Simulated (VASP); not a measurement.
**WSe2: single point with HSE06**

System: WSe2, a slab with vacuum.

```
Se W
1.0
     3.26785    0.00000    0.00000
    -1.63392    2.83004    0.00000
     0.00000    0.00000   24.68000
Se W
2 1
Direct
  0.66667 0.33333 0.31207
  0.66667 0.33333 0.44747
  0.33333 0.66667 0.37988
```

- Program: VASP 6.6.1
- Task: single point
- Functional: HSE06
- Potentials or basis: VASP PAW PBE potentials, release 64 (Se, W_sv)
- Cutoff: 400 eV
- k mesh: 6 × 6 × 1
- Occupations: gaussian, width 0.04 eV
- Spin: no spin polarisation

```yaml
Largest_force: 0.133 eV/Å
Band_gap_on_the_k_mesh: 2.18 eV
```

Forces on the atoms (eV/Å):
```
Se   0.000  0.000  0.133
Se   0.000  0.000 -0.042
W    0.000  0.000 -0.090
```

Levels at points of the mesh, in eV from the valence-band top:
```
           k point  band 11  band 12  band 13  band 14  band 15  band 16
(0.00, 0.00, 0.00)    -1.36    -1.36    -0.47     3.72     3.72     3.91
(0.50, 0.00, 0.00)    -2.56    -1.23    -1.07     3.16     3.53     4.55
```

Wall time 11 min on 1 thread of Intel(R) Xeon(R) Platinum 8375C CPU @ 2.90GHz (Ice Lake), with other jobs on the host, peak memory 0.43 GiB.

Caveat: the PAW data sets were made with another functional, which shifts forces and pressure a little; spin-orbit coupling is left out, which moves the levels of the heavy elements.
